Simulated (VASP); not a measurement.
Wanted: the native input for a VASP 6.6.1 run.

* Task: single point
* Functional: LDA
* Potentials or basis: VASP PAW LDA potentials, release 64 (Ca_sv)
* Cutoff: 520 eV
* k mesh: 15 × 15 × 15
* Occupations: fermi-dirac, width 0.08 eV
* Spin: no spin polarisation
* Dipole correction: no
* Further INCAR settings: ALGO = Normal; EDIFF = 1e-07; NBANDS = 11

The structure of Ca lies in POSCAR:

```
Ca
1.0
    0.0000000000      2.2669312061      2.2669312061
    2.2669312061      0.0000000000      2.2669312061
    2.2669312061      2.2669312061      0.0000000000
Ca
1
Direct
    0.0000000000      0.0000000000      0.0000000000
```

These files were run (other wordings do the same):

INCAR

```
SYSTEM = Ca
ALGO = Normal
EDIFF = 1E-7
ENCUT = 520
ISIF = 2
ISMEAR = -1
LASPH = .TRUE.
LCHARG = .FALSE.
LREAL = .FALSE.
LWAVE = .FALSE.
NBANDS = 11
NELM = 100
PREC = Accurate
SIGMA = 0.08
```

KPOINTS

```
k-points
0
G
  15 15 15
  0 0 0
```

Potentials or basis: VASP PAW LDA potentials, release 64 (Ca_sv).

Launch:

```bash
$ cat potpaw_LDA.64/Ca_sv/POTCAR > POTCAR
$ mpirun -np 1 vasp_std > vasp.out
```

It gave:

| Item | Value |
| --- | --- |
| Pressure | 20.1 GPa |
| Band gap on the k mesh | zero (bands 5 and 6 overlap by 0.19 eV) |

Caveat: the cell stands under pressure.

Wall time 24 s on 1 thread of Intel Xeon 8259CL, with other jobs on the host, peak memory 0.15 GiB.
